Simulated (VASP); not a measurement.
A run of VASP 6.6.1 is set up as follows.

File INCAR:

```
ALGO = Normal ; EDIFF = 1E-6
ENCUT = 500 ; GGA = PE
GGA_COMPAT = False ; ISIF = 2
ISMEAR = 0 ; LASPH = True
LCHARG = False ; LREAL = False
LWAVE = False ; NBANDS = 16
NELM = 120 ; PREC = Accurate
SIGMA = 0.01
```

Contents of KPOINTS:

```
k-points
0
Gamma
  4 4 4
```

The input POSCAR:

```
GaP
1.0
   -0.1005221630      2.7338930959      2.7338930959
    2.7338930959     -0.1005221630      2.7338930959
    2.7338930959      2.7338930959     -0.1005221630
Ga P
1 1
Direct
   -0.0021576819     -0.0021576819     -0.0021576819
    0.2521576819      0.2521576819      0.2521576819
```

Potentials or basis: VASP PAW PBE potentials, release 64 (Ga_d, P).

Command:

```sh
$ cat potpaw_PBE.64/Ga_d/POTCAR potpaw_PBE.64/P/POTCAR > POTCAR
$ mpirun -np 1 vasp_std > vasp.out
```

Q: Predict the largest force.

A: 0.018 eV/Å.

Q: What does it give for the pressure?

A: -2.0 GPa.

Stress tensor (GPa, compression positive):
```
-1.96  2.17  2.17
 2.17 -1.96  2.17
 2.17  2.17 -1.96
```

Caveat: the k points lie up to 0.48 Å⁻¹ apart; the cell differs from its parent crystal (epitaxial 111 strain +4.0%).

The PBE single point behind this (2 atoms in its input) took 8.6 s on one MPI rank of AMD EPYC 9R45 (Zen 5). The host was shared with other jobs.
